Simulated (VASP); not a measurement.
# As in VASP: a series of runs

The runs below take As through single point, with r2SCAN+rVV10.

Everything below comes from runs of VASP 6.6.1. Logs are shortened: lines on timing, memory, paths and dates and some standing lists are left out, and cuts for length are marked.

### Step 1. The cell of the first run

The cell holds a sheet with vacuum, 2 atoms: a = 3.600 Å, b = 3.600 Å, c = 15.400 Å, α = 90.00°, β = 90.00°, γ = 120.00°.

### Step 2. Single point, r2SCAN+rVV10

Contents of POSCAR:

```
As
1.0
    3.6000000000      0.0000000000      0.0000000000
   -1.8000000000      3.1176914536      0.0000000000
    0.0000000000      0.0000000000     15.4000000000
As
2
Direct
    0.3333330000      0.6666670000      0.4545454545
    0.6666670000      0.3333330000      0.5454545455
```

Contents of INCAR.step1:

```
SYSTEM = As
  ALGO = Normal
  DIPOL = 0.5 0.5 0.500
  EDIFF = 1E-5
  ENCUT = 440
  GGA = PE
  GGA_COMPAT = .FALSE.
  IDIPOL = 3
  ISMEAR = 0
  LASPH = .TRUE.
  LCHARG = .FALSE.
  LDIPOL = .TRUE.
  LREAL = .FALSE.
  LWAVE = .TRUE.
  NBANDS = 12
  NELM = 120
  NELMDL = -8
  PREC = Accurate
  SIGMA = 0.03
```

Contents of INCAR.step2:

```
SYSTEM = As
  ALGO = Normal
  BPARAM = 11.95
  CPARAM = 0.0093
  DIPOL = 0.5 0.5 0.500
  EDIFF = 1E-6
  ENCUT = 440
  GGA_COMPAT = .FALSE.
  IDIPOL = 3
  ISIF = 2
  ISMEAR = 0
  ISTART = 1
  IVDW_NL = 2
  LASPH = .TRUE.
  LCHARG = .FALSE.
  LDIPOL = .TRUE.
  LMIXTAU = .TRUE.
  LREAL = .FALSE.
  LUSE_VDW = .TRUE.
  LWAVE = .FALSE.
  METAGGA = R2SCAN
  NBANDS = 12
  NELM = 120
  PREC = Accurate
  SIGMA = 0.03
```

Contents of KPOINTS:

```
k-points
0
G
  12 12 1
  0 0 0
```

Potentials or basis: VASP PAW PBE potentials, release 64 (As).

Started as:

```
$ cat potpaw_PBE.64/As/POTCAR > POTCAR
$ cp INCAR.step1 INCAR
$ mpirun -np 1 vasp_std > vasp.out
$ cp INCAR.step2 INCAR
$ mpirun -np 1 vasp_std > vasp.out
```

OUTCAR:

```text
SYSTEM = As
   BPARAM = 11.95
   EDIFF = 1E-6
   ENCUT = 440
   ISIF = 2
   ISMEAR = 0
   ISTART = 1
   IVDW_NL = 2
   LASPH = .TRUE.
   LREAL = .FALSE.
   METAGGA = R2SCAN
   NELM = 120
   PREC = Accurate

 ion  position               nearest neighbor table
   1  0.333  0.667  0.455-   2 2.51   2 2.51   2 2.51
   2  0.667  0.333  0.545-   1 2.51   1 2.51   1 2.51

  LATTYP: Found a hexagonal cell.
 ALAT       =     3.6000000000
 C/A-ratio  =     4.2777777778

  Lattice vectors:

 A1 = (   3.6000000000,   0.0000000000,   0.0000000000)
 A2 = (  -1.8000000000,   3.1176914536,   0.0000000000)
 A3 = (   0.0000000000,   0.0000000000,  15.4000000000)

Analysis of symmetry for initial positions (statically):
=====================================================================
 Subroutine PRICEL returns:
 Original cell was already a primitive cell.

 Routine SETGRP: Setting up the symmetry group for a
 hexagonal supercell.

 Subroutine GETGRP returns: Found 12 space group operations
 (whereof 12 operations were pure point group operations)
 out of a pool of 24 trial point group operations.

The static configuration has the point symmetry D_3d.

Analysis of symmetry for dynamics (positions and initial velocities):
=====================================================================
 Subroutine PRICEL returns:
 Original cell was already a primitive cell.

 Routine SETGRP: Setting up the symmetry group for a
 hexagonal supercell.

 Subroutine GETGRP returns: Found 12 space group operations
 (whereof 12 operations were pure point group operations)
 out of a pool of 24 trial point group operations.

The dynamic configuration has the point symmetry D_3d.

 Subroutine INISYM returns: Found 12 space group operations
 (whereof 12 operations are pure point group operations),
 and found     1 'primitive' translations

----------------------------------------------------------------------------------------

                                     Primitive cell

  volume of cell :     172.8448

  direct lattice vectors                    reciprocal lattice vectors
     3.600000000  0.000000000  0.000000000     0.277777778  0.160375075  0.000000000
    -1.800000000  3.117691454  0.000000000     0.000000000  0.320750150  0.000000000
     0.000000000  0.000000000 15.400000000     0.000000000  0.000000000  0.064935065

  length of vectors
[... 90 lines left out ...]
   EFERMI =   0.00;   METHOD = LEGACY
   ISMEAR =     0;   SIGMA  =   0.03  broadening in eV -4-tet -1-fermi 0-gaus
   EFERMI_NEDOS =   21; number of points for ismear=-14 and -15
   IALGO  =     38    algorithm
   IMIX   =      4    mixing-type and parameters
     AMIX     =   0.40;   BMIX     =  1.00
     AMIX_MAG =   1.60;   BMIX_MAG =  1.00
  volume/ion in A,a.u.               =      86.42       583.21
  Fermi-wavevector in a.u.,A,eV,Ry     =   0.633173  1.196524  5.454693  0.400909
  Thomas-Fermi vector in A             =   1.696740
   LORBIT       =      0    0 simple, 1 ext, 2 COOP (PROOUT), +10 PAW based schemes
   METAGGA = R2SCAN    functional components
   LHFCALC =     F    Hartree Fock is set to
   AEXX    =    0.0000 exact exchange contribution
   IVDW_NL    =     2    kernel type
   BPARAM     =11.9500
   IVDW    =     0    specifies the selected vdW correction
   LEPSILON=     F    determine dielectric tensor
   LRPA    =     F    only Hartree local field effects (RPA)
 non-spin polarized calculation
 Gauss-broadening in eV      SIGMA  =   0.03
  energy-cutoff  :      440.00
  volume of cell :      172.84
 maximum number of plane-waves:      3678
 NGX is ok and might be reduce to    28

 number of electron      10.0000001 magnetization

 dipolmoment           0.000000      0.000000      0.000000 electrons x Angstroem

 Free energy of the ion-electron system (eV)
  ---------------------------------------------------
  ext. energy  EPLUGINS =         0.00000000
  ---------------------------------------------------
  free energy    TOTEN  =       -28.98575003 eV

  energy without entropy =      -28.98575003  energy(sigma->0) =      -28.98575003

 E-fermi :  -3.0335     XC(G=0):  -3.3359

 val. band max:       -3.1735452577   @ k =   0.0000   0.0000   0.0000
 cond. band min:      -1.2968705949   @ k =   0.3333   0.0000   0.0000
 fundamental gap:      1.8766746628
 Fermi energy:        -3.0334504848

 k-point     1 :       0.0000    0.0000    0.0000
  band No.  band energies     occupation
      1     -17.2158      2.00000
      2     -10.5767      2.00000
      3      -3.7481      2.00000
      4      -3.1736      2.00000
      5      -3.1735      2.00000
      6      -0.7935      0.00000
      7       0.5399      0.00000
      8       0.5400      0.00000
      9       2.3602      0.00000
     10       2.3723      0.00000
     11       3.9454      0.00000
     12       4.8253      0.00000
[... 256 lines left out ...]
 k-point    19 :       0.3333    0.3333    0.0000
  band No.  band energies     occupation
      1     -13.4763      2.00000
      2     -13.4763      2.00000
      3      -7.6749      2.00000
      4      -5.2377      2.00000
      5      -5.2377      2.00000
      6      -0.9480      0.00000
      7       1.7343      0.00000
      8       1.7343      0.00000
      9       5.5224      0.00000
     10       6.4127      0.00000
     11       6.4127      0.00000
     12       7.1892      0.00000

------------------------ aborting loop because EDIFF is reached ----------------------------------------

 vacuum level on the upper side and lower side of the slab       (xc-potential included)        -0.057        -0.057

  FORCE on cell =-STRESS in cart. coord.  units (eV):
  Direction    XX          YY          ZZ          XY          YZ          ZX
  --------------------------------------------------------------------------------------
  -------------------------------------------------------------------------------------
  Total       -0.6827924     -0.6827924     -0.6012798      0.0000000      0.0000000      0.0000000
  in kB       -6.3291139     -6.3291139     -5.5735361      0.0000000      0.0000000      0.0000000
  external PRESSURE =      -6.0772546 kB  Pullay stress =       0.0000000 kB

 VOLUME and BASIS-vectors are now :
 -----------------------------------------------------------------------------
  energy-cutoff  :      440.00
  volume of cell :      172.84
      direct lattice vectors                 reciprocal lattice vectors
     3.600000000  0.000000000  0.000000000     0.277777778  0.160375075  0.000000000
    -1.800000000  3.117691454  0.000000000     0.000000000  0.320750150  0.000000000
     0.000000000  0.000000000 15.400000000     0.000000000  0.000000000  0.064935065

 POSITION                                       TOTAL-FORCE (eV/Angst)
 -----------------------------------------------------------------------------------
     -0.00000      2.07846      7.00000         0.000000      0.000000      0.417456
      1.80000      1.03923      8.40000        -0.000000      0.000000     -0.417456
 -----------------------------------------------------------------------------------
    total drift:                                0.000000     -0.000000      0.000000

  FREE ENERGIE OF THE ION-ELECTRON SYSTEM (eV)
  ---------------------------------------------------
  free  energy   TOTEN  =       -28.9857500308 eV

  energy  without entropy=      -28.9857500308  energy(sigma->0) =      -28.98575003

 vacuum level on the upper side and lower side of the slab         2.392         2.392
```

OSZICAR.step1:

```text
N       E                     dE             d eps       ncg     rms          rms(c)
DAV:   1     0.508220911134E+02    0.50822E+02   -0.28690E+03   456   0.506E+02
DAV:   2    -0.460660031127E+01   -0.55429E+02   -0.52101E+02   708   0.951E+01
DAV:   3    -0.932513297158E+01   -0.47185E+01   -0.47021E+01   620   0.342E+01
DAV:   4    -0.939284186039E+01   -0.67709E-01   -0.67695E-01   580   0.485E+00
DAV:   5    -0.939380040692E+01   -0.95855E-03   -0.95854E-03   660   0.525E-01
DAV:   6    -0.939380701894E+01   -0.66120E-05   -0.66120E-05   612   0.397E-02
DAV:   7    -0.939380712110E+01   -0.10215E-06   -0.10214E-06   540   0.464E-03
DAV:   8    -0.939380712617E+01   -0.50753E-08   -0.51131E-08   376   0.106E-03    0.325E+00
DAV:   9    -0.935527894627E+01    0.38528E-01   -0.17731E-02   544   0.660E-01    0.194E+00
DAV:  10    -0.933305348791E+01    0.22225E-01   -0.37947E-02   552   0.981E-01    0.120E-01
DAV:  11    -0.933309914340E+01   -0.45655E-04   -0.13321E-03   568   0.178E-01    0.368E-02
DAV:  12    -0.933294592057E+01    0.15322E-03   -0.19103E-04   568   0.714E-02    0.215E-02
DAV:  13    -0.933291522097E+01    0.30700E-04   -0.76038E-05   584   0.346E-02    0.110E-02
DAV:  14    -0.933291802508E+01   -0.28041E-05   -0.95318E-06   544   0.127E-02
   1 F= -.93329180E+01 E0= -.93329180E+01  d E =-.108098E-12
```

Run time: 8 min. Hardware: 1 thread of Intel Xeon (Emerald Rapids), shared host; peak memory 0.6 GiB.

Results:

* Free energy: -28.9858 eV
* Largest force: 0.417 eV/Å
* Band gap on the k mesh: 1.88 eV (least direct gap 2.38 eV)

Forces in eV/Å, atoms in the order of the input:
```
As   0.000  0.000  0.417
As   0.000  0.000 -0.417
```

Levels at points of the mesh, in eV from the valence-band top:
| k point | band 3 | band 4 | band 5 | band 6 | band 7 | band 8 |
| --- | --- | --- | --- | --- | --- | --- |
| (0.00, 0.00, 0.00) | -0.57 | 0.00 | 0.00 | 2.38 | 3.71 | 3.71 |
| (0.50, 0.00, 0.00) | -3.52 | -1.97 | -1.61 | 2.27 | 3.40 | 4.78 |

Caveat: the PAW data sets were made with another functional, which shifts forces and pressure a little.

(Part 1 of 2 ends here.)
